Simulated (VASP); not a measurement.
# CaO (Fm-3m) in VASP: further runs

Runs on CaO. Level: LDA. Tasks: relaxation of cell and atoms.

Program: VASP 6.6.1. These are calculated values, not measurements. Logs are shortened: lines on timing, memory, paths and dates and some standing lists are left out, and cuts for length are marked.

### 1 The cell of the first run

It takes space group Fm-3m (No. 225, cubic). The conventional cell has a = 4.586 Å, b = 4.586 Å, c = 4.586 Å, α = 90.00°, β = 90.00°, γ = 90.00°. Within 3.0 Å of Ca (site symmetry m-3m) lie 6 O at 2.29 Å. Within 3.0 Å of O (site symmetry m-3m) lie 6 Ca at 2.29 Å.

### 2 Relaxation of cell and atoms, LDA, target pressure 1e-06 GPa, at which the enthalpy is minimised

Contents of INCAR:

```
  PREC = Accurate
  ENCUT = 600
  EDIFF = 1E-7
  ISMEAR = 0
  SIGMA = 0.02
  LREAL = F
  LASPH = T
  NELM = 120
  ALGO = Normal
  ISIF = 3
  LWAVE = F
  LCHARG = F
  GGA = CA
  IBRION = 2
  NSW = 70
  EDIFFG = -0.004
  PSTRESS = 9.999999999999999e-06
  GGA_COMPAT = F
  NELMIN = 4
```

Contents of KPOINTS:

```
Automatic mesh
0
Gamma
  14 14 14
```

Contents of POSCAR:

```
CaO
1.0
    0.0000000000      2.2931429288      2.2931429288
    2.2931429288      0.0000000000      2.2931429288
    2.2931429288      2.2931429288      0.0000000000
Ca O
1 1
Direct
    0.0000000000      0.0000000000      0.0000000000
    0.5000000000      0.5000000000      0.5000000000
```

Potentials or basis: VASP PAW LDA potentials, release 64 (Ca_sv, O).

Run with:

```
$ cat potpaw_LDA.64/Ca_sv/POTCAR potpaw_LDA.64/O/POTCAR > POTCAR
$ mpirun -np 1 vasp_std > vasp.out
```

OUTCAR:

```text
PREC = Accurate
   ENCUT = 600
   EDIFF = 1E-7
   ISMEAR = 0
   LREAL = F
   LASPH = T
   NELM = 120
   ISIF = 3
   GGA = CA
   IBRION = 2
   NSW = 70
   EDIFFG = -0.004
   PSTRESS = 9.999999999999999e-06
   NELMIN = 4

 ion  position               nearest neighbor table
   1  0.000  0.000  0.000-   2 2.29   2 2.29   2 2.29   2 2.29   2 2.29   2 2.29
   2  0.500  0.500  0.500-   1 2.29   1 2.29   1 2.29   1 2.29   1 2.29   1 2.29

  LATTYP: Found a face centered cubic cell.
 ALAT       =     4.5862858576

  Lattice vectors:

 A1 = (   0.0000000000,   2.2931429288,   2.2931429288)
 A2 = (   2.2931429288,   0.0000000000,   2.2931429288)
 A3 = (   2.2931429288,   2.2931429288,   0.0000000000)

Analysis of symmetry for initial positions (statically):
=====================================================================
 Subroutine PRICEL returns:
 Original cell was already a primitive cell.

 Routine SETGRP: Setting up the symmetry group for a
 face centered cubic supercell.

 Subroutine GETGRP returns: Found 48 space group operations
 (whereof 48 operations were pure point group operations)
 out of a pool of 48 trial point group operations.

The static configuration has the point symmetry O_h .

Analysis of symmetry for dynamics (positions and initial velocities):
=====================================================================
 Subroutine PRICEL returns:
 Original cell was already a primitive cell.

 Routine SETGRP: Setting up the symmetry group for a
 face centered cubic supercell.

 Subroutine GETGRP returns: Found 48 space group operations
 (whereof 48 operations were pure point group operations)
 out of a pool of 48 trial point group operations.

The dynamic configuration has the point symmetry O_h .

 Subroutine INISYM returns: Found 48 space group operations
 (whereof 48 operations are pure point group operations),
 and found     1 'primitive' translations

----------------------------------------------------------------------------------------

                                     Primitive cell

  volume of cell :      24.1170

  direct lattice vectors                    reciprocal lattice vectors
     0.000000000  2.293142929  2.293142929    -0.218041359  0.218041359  0.218041359
     2.293142929  0.000000000  2.293142929     0.218041359 -0.218041359  0.218041359
     2.293142929  2.293142929  0.000000000     0.218041359  0.218041359 -0.218041359

  length of vectors
     3.242993830  3.242993830  3.242993830     0.377658712  0.377658712  0.377658712

  position of ions in fractional coordinates (direct lattice)
     0.000000000  0.000000000  0.000000000
     0.500000000  0.500000000  0.500000000

  ion indices of the primitive-cell ions
   primitive index   ion index
                 1           1
                 2           2

----------------------------------------------------------------------------------------

 KPOINTS: Automatic mesh

Automatic generation of k-mesh.
 Grid dimensions read from file:
 generate k-points for:   14   14   14

 Generating k-lattice:

  Cartesian coordinates                     Fractional coordinates (reciprocal lattice)
    -0.015574383  0.015574383  0.015574383     0.071428571  0.000000000  0.000000000
     0.015574383 -0.015574383  0.015574383     0.000000000  0.071428571  0.000000000
     0.015574383  0.015574383 -0.015574383     0.000000000  0.000000000  0.071428571

  Length of vectors
     0.026975622  0.026975622  0.026975622

  Shift w.r.t. Gamma in fractional coordinates (k-lattice)
     0.000000000  0.000000000  0.000000000

 Subroutine IBZKPT returns following result:
 ===========================================

 Found    104 irreducible k-points:

 Following reciprocal coordinates:
            Coordinates               Weight
  0.000000  0.000000  0.000000      1.000000
  0.071429  0.000000  0.000000      8.000000
  0.142857  0.000000  0.000000      8.000000
  0.214286  0.000000  0.000000      8.000000
  0.285714  0.000000  0.000000      8.000000
  0.357143  0.000000  0.000000      8.000000
[... 16 lines left out ...]
  0.214286  0.142857  0.000000     24.000000
  0.285714  0.142857  0.000000     24.000000
 [... further k-points ...]
   k-points           NKPTS =    104   k-points in BZ     NKDIM =    104   number of bands    NBANDS=     12
   number of dos      NEDOS =    301   number of ions     NIONS =      2
   total plane-waves  NPLWV =  21952
   dimension x,y,z NGX =    28 NGY =   28 NGZ =   28
   dimension x,y,z NGXF=    56 NGYF=   56 NGZF=   56
   ions per type =               1   1
   NGX,Y,Z   is equivalent  to a cutoff of  14.35, 14.35, 14.35 a.u.
   NGXF,Y,Z  is equivalent  to a cutoff of  28.71, 28.71, 28.71 a.u.
 SYSTEM =  unknown system
   PREC   = accura    normal or accurate (medium, high low for compatibility)
   ISTART =      0    job   : 0-new  1-cont  2-samecut
   ICHARG =      2    charge: 1-file 2-atom 10-const
   ISPIN  =      1    spin polarized calculation?
   LNONCOLLINEAR =      F non collinear calculations
   LSORBIT =      F    spin-orbit coupling
   LASPH  =      T    aspherical Exc in radial PAW
   ENCUT  =  600.0 eV  44.10 Ry    6.64 a.u.   6.48  6.48  6.48*2*pi/ulx,y,z
   NELM   =    120;   NELMIN=  4; NELMDL= -5     # of ELM steps
   EDIFF  = 0.1E-06   stopping-criterion for ELM
   LREAL  =      F    real-space projection
   EDIFFG = -.4E-02   stopping-criterion for IOM
   NSW    =     70    number of steps for IOM
   IBRION =      2    ionic relax: 0-MD 1-quasi-New 2-CG
   NFREE  =      1    steps in history (QN), initial steepest desc. (CG)
   ISIF   =      3    stress and relaxation
   ISYM   =      2    0-nonsym 1-usesym 2-fastsym
   POTIM  = 0.5000    time-step for ionic-motion
   TEBEG  =    0.0;   TEEND  =   0.0 temperature during run
   PSTRESS=    0.0 pullay stress
   NELECT =      16.0000    total number of electrons
   NUPDOWN=      -1.0000    fix difference up-down
   EMIN   =  10.00;   EMAX   =-10.00  energy-range for DOS
   EFERMI =   0.00;   METHOD = LEGACY
   ISMEAR =     0;   SIGMA  =   0.02  broadening in eV -4-tet -1-fermi 0-gaus
   EFERMI_NEDOS =   21; number of points for ismear=-14 and -15
   IALGO  =     38    algorithm
   IMIX   =      4    mixing-type and parameters
     AMIX     =   0.40;   BMIX     =  1.00
     AMIX_MAG =   1.60;   BMIX_MAG =  1.00
  volume/ion in A,a.u.               =      12.06        81.37
  Fermi-wavevector in a.u.,A,eV,Ry     =   1.427821  2.698190 27.737819  2.038672
  Thomas-Fermi vector in A             =   2.547949
   LORBIT       =      0    0 simple, 1 ext, 2 COOP (PROOUT), +10 PAW based schemes
   GGA     = CA    functional components
   LHFCALC =     F    Hartree Fock is set to
   AEXX    =    0.0000 exact exchange contribution
   IVDW    =     0    specifies the selected vdW correction
   LEPSILON=     F    determine dielectric tensor
   LRPA    =     F    only Hartree local field effects (RPA)
 conjugate gradient relaxation of ions
 non-spin polarized calculation
 Gauss-broadening in eV      SIGMA  =   0.02
  energy-cutoff  :      600.00
  volume of cell :       24.12
 maximum number of plane-waves:       825
 NGX is ok and might be reduce to    28

--------------------------------------- Ionic step        1  -------------------------------------------

 number of electron      16.0000002 magnetization

 Free energy of the ion-electron system (eV)
  ---------------------------------------------------
  ext. energy  EPLUGINS =         0.00000000
  ---------------------------------------------------
  free energy    TOTEN  =       -14.13809482 eV

  energy without entropy =      -14.13809482  energy(sigma->0) =      -14.13809482

------------------------ aborting loop because EDIFF is reached ----------------------------------------

  FORCE on cell =-STRESS in cart. coord.  units (eV):
  Direction    XX          YY          ZZ          XY          YZ          ZX
  --------------------------------------------------------------------------------------
  -------------------------------------------------------------------------------------
  Total        1.9899146      1.9899146      1.9899146     -0.0000000     -0.0000000      0.0000000
  in kB      132.1970133    132.1970133    132.1970133     -0.0000000     -0.0000000      0.0000000
  external PRESSURE =     132.1970033 kB  Pullay stress =       0.0000100 kB
[... 61 lines left out ...]
  enthalpy is  TOTEN    =       -14.1896119884 eV   P V=        0.0000001733

--------------------------------------- Ionic step        3  -------------------------------------------

 number of electron      15.9999998 magnetization

 Free energy of the ion-electron system (eV)
  ---------------------------------------------------
  ext. energy  EPLUGINS =         0.00000000
  ---------------------------------------------------
  free energy    TOTEN  =       -14.22019495 eV

  energy without entropy =      -14.22019495  energy(sigma->0) =      -14.22019495

 E-fermi :   2.4677     XC(G=0): -11.3023

 val. band max:        2.3418677764   @ k =   0.0000   0.0000   0.0000
 cond. band min:       5.7669337040   @ k =   0.5000   0.5000   0.0000
 fundamental gap:      3.4250659276
 Fermi energy:         2.4677166973

 k-point     1 :       0.0000    0.0000    0.0000
  band No.  band energies     occupation
      1     -34.5073      2.00000
      2     -15.5070      2.00000
      3     -15.5070      2.00000
      4     -15.5070      2.00000
      5     -12.9750      2.00000
      6       2.3419      2.00000
      7       2.3419      2.00000
      8       2.3419      2.00000
      9       7.3640      0.00000
     10       8.5751      0.00000
     11       8.5751      0.00000
     12       8.5751      0.00000
[... 331 lines left out ...]
 k-point    24 :       0.2857    0.1429    0.0000
  band No.  band energies     occupation
      1     -34.4236      2.00000
      2     -16.2967      2.00000
      3     -15.6085      2.00000
      4     -15.5927      2.00000
      5     -12.1562      2.00000
      6       0.5583      2.00000
      7       1.6998      2.00000
      8       1.8456      2.00000
      9       7.6797      0.00000
     10       9.4297      0.00000
     11      10.1559      0.00000
     12      10.2785      0.00000

 [... further k-points ...]

------------------------ aborting loop because EDIFF is reached ----------------------------------------

  FORCE on cell =-STRESS in cart. coord.  units (eV):
  Direction    XX          YY          ZZ          XY          YZ          ZX
  --------------------------------------------------------------------------------------
  -------------------------------------------------------------------------------------
  Total       -0.0028298     -0.0028298     -0.0028298      0.0000000      0.0000000     -0.0000000
  in kB       -0.1725721     -0.1725721     -0.1725721      0.0000000      0.0000000     -0.0000000
  external PRESSURE =      -0.1725821 kB  Pullay stress =       0.0000100 kB
[... 17 lines left out ...]
  FREE ENERGIE OF THE ION-ELECTRON SYSTEM (eV)
  ---------------------------------------------------
  free  energy   TOTEN  =       -14.2201949475 eV

  energy  without entropy=      -14.2201949475  energy(sigma->0) =      -14.22019495

  enthalpy is  TOTEN    =       -14.2201947836 eV   P V=        0.0000001640

 reached required accuracy - stopping structural energy minimisation
```

Run time: 100 s. Hardware: 1 thread of Intel Xeon (Emerald Rapids), shared host; peak memory 0.18 GiB.

What came out:

- Free energy: -14.2202 eV
- Relaxed volume: 13.14 Å³/atom
- Relaxed cell: a = 3.337 Å, b = 3.337 Å, c = 3.337 Å, α = 60.00°, β = 60.00°, γ = 60.00°
- Space group after relaxing (to 0.1 Å): Fm-3m (No. 225)
- Energy change on relaxing (the run minimises the enthalpy): -41.1 meV/atom
- Ionic steps: 3
- Pressure after relaxing: 0.0 GPa
- Band gap on the k mesh: 3.42 eV (least direct gap 3.79 eV)

The path:
| step | energy change (eV) | largest force (eV/Å) | pressure (GPa) | volume (Å³) |
| --- | --- | --- | --- | --- |
| 1 | 0.0000 | 0.0000 | 13.22 | 24.12 |
| 2 | -0.0515 | 0.0000 | -6.26 | 27.76 |
| 3 | -0.0821 | 0.0000 | -0.02 | 26.27 |

Final structure:
```
CELL_PARAMETERS angstrom
0.00000 2.35950 2.35950
2.35950 0.00000 2.35950
2.35950 2.35950 0.00000
ATOMIC_POSITIONS crystal
Ca 0.00000 0.00000 0.00000
O 0.50000 0.50000 0.50000
```

Caveat: the cell is relaxed towards a set pressure, so the run minimises the enthalpy, not the energy. A k mesh can miss the band edges.

### 3 Relaxation of cell and atoms, LDA, target pressure 1e-06 GPa, at which the enthalpy is minimised

This run uses another cell than the first one, of 13.04 Å³/atom.

INCAR: that of step 2 with these lines changed.

```diff
@@ -12,3 +12,2 @@
   LCHARG = F
-  GGA = CA
   IBRION = 2
```

Contents of KPOINTS:

```
regular mesh
0
Gamma
  14 14 14
```

Contents of POSCAR:

```
CaO
1.0
    0.0000000000      2.3538923727      2.3538923727
    2.3538923727      0.0000000000      2.3538923727
    2.3538923727      2.3538923727      0.0000000000
Ca O
1 1
Direct
    0.0000000000      0.0000000000      0.0000000000
    0.5000000000      0.5000000000      0.5000000000
```

Potentials or basis: VASP PAW LDA potentials, release 64 (Ca_sv, O).

Run with:

```
$ cat potpaw_LDA.64/Ca_sv/POTCAR potpaw_LDA.64/O/POTCAR > POTCAR
$ mpirun -np 1 vasp_std > vasp.out
```

Run time: 1.7 min. Hardware: 1 thread of Intel Xeon (Emerald Rapids), shared host; peak memory 0.18 GiB.

The run converged. Its results:

| Item | Value |
| --- | --- |
| Free energy | -14.2235 eV |
| Relaxed volume | 13.13 Å³/atom |
| Relaxed cell | a = 3.336 Å, b = 3.336 Å, c = 3.336 Å, α = 60.00°, β = 60.00°, γ = 60.00° |
| Space group after relaxing (to 0.1 Å) | Fm-3m (No. 225) |
| Energy change on relaxing (the run minimises the enthalpy) | -0.2 meV/atom |
| Ionic steps | 3 |
| Pressure after relaxing | 0.0 GPa |
| Band gap on the k mesh | 3.43 eV (least direct gap 3.79 eV) |

The path:
```tsv
step	energy change (eV)	largest force (eV/Å)	pressure (GPa)	volume (Å³)
1	0.0000	0.0000	0.85	26.08
2	-0.0003	0.0000	-0.45	26.35
3	-0.0004	0.0000	0.00	26.25
```

Final structure:
```cif
data_structure
_symmetry_space_group_name_H-M 'P 1'
_symmetry_Int_Tables_number 1
_cell_length_a 3.3361
_cell_length_b 3.3361
_cell_length_c 3.3361
_cell_angle_alpha 60.000
_cell_angle_beta 60.000
_cell_angle_gamma 60.000
_cell_volume 26.25
loop_
_atom_site_label
_atom_site_type_symbol
_atom_site_fract_x
_atom_site_fract_y
_atom_site_fract_z
_atom_site_occupancy
Ca1 Ca 0.00000 0.00000 0.00000 1
O1 O 0.50000 0.50000 0.50000 1
```

Levels at points of the mesh, in eV from the valence-band top:
| k point | band 4 | band 5 | band 6 | band 7 | band 8 | band 9 | band 10 | band 11 | band 12 |
| --- | --- | --- | --- | --- | --- | --- | --- | --- | --- |
| (0.00, 0.00, 0.00) | -17.85 | -15.32 | 0.00 | 0.00 | 0.00 | 5.03 | 6.24 | 6.24 | 6.24 |
| (0.50, 0.00, 0.00) | -17.91 | -13.81 | -2.85 | -1.35 | -1.35 | 7.21 | 8.61 | 8.61 | 8.74 |
| (0.50, 0.50, 0.00) | -18.14 | -15.07 | -1.27 | -0.36 | -0.36 | 3.43 | 8.44 | 9.19 | 9.92 |

Caveat: the cell is relaxed towards a set pressure, so the run minimises the enthalpy, not the energy.
